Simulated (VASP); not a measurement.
# CrC2 (P-3m1) in VASP: single point with PBE

Aim: the single point of CrC2 with PBE.

Program: VASP 6.6.1. These are calculated values, not measurements. Logs are shortened: lines on timing, memory, paths and dates and some standing lists are left out, and cuts for length are marked.

## 1. The cell of the first run

Symmetry: P-3m1, No. 164, trigonal system. Conventional cell: a = 2.532 Å, b = 2.532 Å, c = 9.991 Å, α = 90.00°, β = 90.00°, γ = 120.00°. Cr (site symmetry 3m) has 6 C at 2.42 to 2.43 Å and 9 Cr at 2.52 to 2.53 Å within 3.2 Å. Within 2.0 Å of C (site symmetry 3m) lie 3 C at 1.46 Å. Within 2.0 Å of C (site symmetry 3m) lie 3 C at 1.46 Å.

## 2. Single point, PBE, collinear spin, ferromagnetic start

INCAR reads:

```
SYSTEM = CrC2
  PREC = Accurate
  ENCUT = 600
  EDIFF = 1E-6
  ISMEAR = 0
  SIGMA = 0.1
  LREAL = .FALSE.
  LASPH = .TRUE.
  NELM = 200
  ALGO = Normal
  ISIF = 2
  LWAVE = .FALSE.
  LCHARG = .FALSE.
  ISPIN = 2
  MAGMOM = 0.39 0.39 0 0 0 0
  LORBIT = 11
  LMAXMIX = 4
  GGA = PE
  NBANDS = 33
  GGA_COMPAT = .FALSE.
```

KPOINTS reads:

```
Automatic mesh
0
G
  12 12 4
  0 0 0
```

POSCAR reads:

```
CrC2
1.0
    2.5317622376      0.0000000000      0.0000000000
   -1.2658811188      2.1925704141      0.0000000000
    0.0000000000      0.0000000000      9.9909541294
Cr C
2 4
Direct
    0.6666666667      0.3333333333      0.3969808777
    0.3333333333      0.6666666667      0.6030191223
    0.0000000000      0.0000000000      0.2029715856
    0.3333333333      0.6666666667      0.2037960846
    0.0000000000      0.0000000000      0.7970284144
    0.6666666667      0.3333333333      0.7962039154
```

Potentials or basis: VASP PAW PBE potentials, release 64 (Cr_pv, C).

Run with:

```bash
$ cat potpaw_PBE.64/Cr_pv/POTCAR potpaw_PBE.64/C/POTCAR > POTCAR
$ mpirun -np 1 vasp_std > vasp.out
```

OUTCAR:

```text
SYSTEM = CrC2
   PREC = Accurate
   ENCUT = 600
   EDIFF = 1E-6
   ISMEAR = 0
   LREAL = .FALSE.
   LASPH = .TRUE.
   NELM = 200
   ISIF = 2
   ISPIN = 2
   LORBIT = 11
   GGA = PE

 ion  position               nearest neighbor table
   1  0.667  0.333  0.397-   4 2.42   4 2.42   4 2.42   3 2.43   3 2.43   3 2.43   2 2.52   2 2.52
                             2 2.52
   2  0.333  0.667  0.603-   6 2.42   6 2.42   6 2.42   5 2.43   5 2.43   5 2.43   1 2.52   1 2.52
                             1 2.52
   3  0.000  0.000  0.203-   4 1.46   4 1.46   4 1.46   1 2.43   1 2.43   1 2.43
   4  0.333  0.667  0.204-   3 1.46   3 1.46   3 1.46   1 2.42   1 2.42   1 2.42
   5  0.000  0.000  0.797-   6 1.46   6 1.46   6 1.46   2 2.43   2 2.43   2 2.43
   6  0.667  0.333  0.796-   5 1.46   5 1.46   5 1.46   2 2.42   2 2.42   2 2.42

  LATTYP: Found a hexagonal cell.
 ALAT       =     2.5317622376
 C/A-ratio  =     3.9462450229

  Lattice vectors:

 A1 = (   2.5317622376,   0.0000000000,   0.0000000000)
 A2 = (  -1.2658811188,   2.1925704141,   0.0000000000)
 A3 = (   0.0000000000,   0.0000000000,   9.9909541294)

Analysis of symmetry for initial positions (statically):
=====================================================================
 Subroutine PRICEL returns:
 Original cell was already a primitive cell.

 Routine SETGRP: Setting up the symmetry group for a
 hexagonal supercell.

 Subroutine GETGRP returns: Found 12 space group operations
 (whereof 12 operations were pure point group operations)
 out of a pool of 24 trial point group operations.

The static configuration has the point symmetry D_3d.

Analysis of symmetry for dynamics (positions and initial velocities):
=====================================================================
 Subroutine PRICEL returns:
 Original cell was already a primitive cell.

 Routine SETGRP: Setting up the symmetry group for a
 hexagonal supercell.

 Subroutine GETGRP returns: Found 12 space group operations
 (whereof 12 operations were pure point group operations)
 out of a pool of 24 trial point group operations.

The dynamic configuration has the point symmetry D_3d.

Analysis of structural, dynamic, and magnetic symmetry:
=====================================================================
 Subroutine PRICEL returns:
 Original cell was already a primitive cell.

 Routine SETGRP: Setting up the symmetry group for a
 hexagonal supercell.

 Subroutine GETGRP returns: Found 12 space group operations
 (whereof 12 operations were pure point group operations)
 out of a pool of 24 trial point group operations.

The overall configuration has the point symmetry D_3d.

[... 145 lines left out ...]

 Free energy of the ion-electron system (eV)
  ---------------------------------------------------
  ext. energy  EPLUGINS =         0.00000000
  ---------------------------------------------------
  free energy    TOTEN  =       -53.19685923 eV

  energy without entropy =      -53.18255913  energy(sigma->0) =      -53.18970918

 E-fermi :   8.7810     XC(G=0): -11.8049

 val. band max:        8.7521483935   @ k =   0.0833   0.0833   0.0000
 cond. band min:       8.8007071987   @ k =   0.2500   0.1667   0.5000
 fundamental gap:      0.0485588052
 Fermi energy:         8.7809725696

 spin component 1

 k-point     1 :       0.0000    0.0000    0.0000
  band No.  band energies     occupation
      1     -34.8430      1.00000
      2     -34.3758      1.00000
      3     -34.1779      1.00000
      4     -34.1779      1.00000
      5     -34.1168      1.00000
      6     -34.1168      1.00000
[... 829 lines left out ...]
     31      15.6198      0.00000
     32      15.9405      0.00000

 [... further k-points ...]

 spin component 2

 k-point     1 :       0.0000    0.0000    0.0000
  band No.  band energies     occupation
      1     -34.2408      1.00000
      2     -33.7673      1.00000
      3     -33.6640      1.00000
      4     -33.6640      1.00000
      5     -33.6030      1.00000
      6     -33.6030      1.00000
[... 829 lines left out ...]
     31      15.6709      0.00000
     32      16.6799      0.00000

 [... further k-points ...]

 [bands above 32 left out]

------------------------ aborting loop because EDIFF is reached ----------------------------------------

  FORCE on cell =-STRESS in cart. coord.  units (eV):
  Direction    XX          YY          ZZ          XY          YZ          ZX
  --------------------------------------------------------------------------------------
  -------------------------------------------------------------------------------------
  Total       -0.0258508     -0.0258508     -0.0445694      0.0000000      0.0000000      0.0000000
  in kB       -0.7467946     -0.7467946     -1.2875484      0.0000000      0.0000000      0.0000000
  external PRESSURE =      -0.9270459 kB  Pullay stress =       0.0000000 kB

 VOLUME and BASIS-vectors are now :
 -----------------------------------------------------------------------------
  energy-cutoff  :      600.00
  volume of cell :       55.46
      direct lattice vectors                 reciprocal lattice vectors
     2.531762238  0.000000000  0.000000000     0.394981798  0.228042847  0.000000000
    -1.265881119  2.192570414  0.000000000     0.000000000  0.456085694  0.000000000
     0.000000000  0.000000000  9.990954129     0.000000000  0.000000000  0.100090541

 POSITION                                       TOTAL-FORCE (eV/Angst)
 -----------------------------------------------------------------------------------
      1.26588      0.73086      3.96622         0.000000      0.000000      0.020275
     -0.00000      1.46171      6.02474         0.000000      0.000000     -0.020275
      0.00000      0.00000      2.02788         0.000000      0.000000     -0.002793
     -0.00000      1.46171      2.03612        -0.000000     -0.000000     -0.008937
      0.00000      0.00000      7.96307         0.000000      0.000000      0.002793
      1.26588      0.73086      7.95484        -0.000000      0.000000      0.008937
 -----------------------------------------------------------------------------------
    total drift:                                0.000000     -0.000000      0.000000

  FREE ENERGIE OF THE ION-ELECTRON SYSTEM (eV)
  ---------------------------------------------------
  free  energy   TOTEN  =       -53.1968592276 eV

  energy  without entropy=      -53.1825591263  energy(sigma->0) =      -53.18970918

 total charge

# of ion       s       p       d       tot
------------------------------------------
    1        0.379   6.331   4.355  11.065
    2        0.379   6.331   4.355  11.065
    3        0.835   1.744   0.000   2.579
    4        0.834   1.744   0.000   2.578
    5        0.835   1.744   0.000   2.579
    6        0.834   1.744   0.000   2.578
--------------------------------------------------
tot          4.097  19.637   8.711  32.445

 magnetization (x)

# of ion       s       p       d       tot
------------------------------------------
    1        0.001   0.004   0.525   0.530
    2        0.001   0.004   0.525   0.530
    3        0.001   0.007   0.000   0.008
    4       -0.000  -0.009   0.000  -0.009
    5        0.001   0.007   0.000   0.008
    6       -0.000  -0.009   0.000  -0.009
--------------------------------------------------
tot          0.003   0.004   1.050   1.057
```

stdout:

```text
POSCAR found type information on POSCAR CrC
 POSCAR found :  2 types and       6 ions
 scaLAPACK will be used
 LDA part: xc-table for (Slater+PW92), standard interpolation
 POSCAR, INCAR and KPOINTS ok, starting setup
 FFT: planning ... GRIDC
 FFT: planning ... GRID_SOFT
 FFT: planning ... GRID
 WAVECAR not read
 entering main loop
```

Wall time 5.6 min (1 thread of Oxide Virtual Turin-like, shared host); peak memory 0.31 GiB.

What came out:

| Property | Result |
| --- | --- |
| Free energy | -53.1969 eV |
| Pressure | -0.1 GPa |
| Largest force | 0.020 eV/Å |
| Net moment | 1.10 μB per cell |
| Site moments | Cr +0.53; C +0.01, -0.01 (each value once) μB |
| Valence electrons inside the program's atomic spheres | Cr 11.06; C 2.58 |

Forces on the atoms (eV/Å):
```
Cr   0.000  0.000  0.020
Cr   0.000  0.000 -0.020
C    0.000  0.000 -0.003
C    0.000  0.000 -0.009
C    0.000  0.000  0.003
C    0.000  0.000  0.009
```

Caveat: this functional lacks dispersion, which binds layers or chains, so the pressure and a relaxed spacing across them are unreliable.
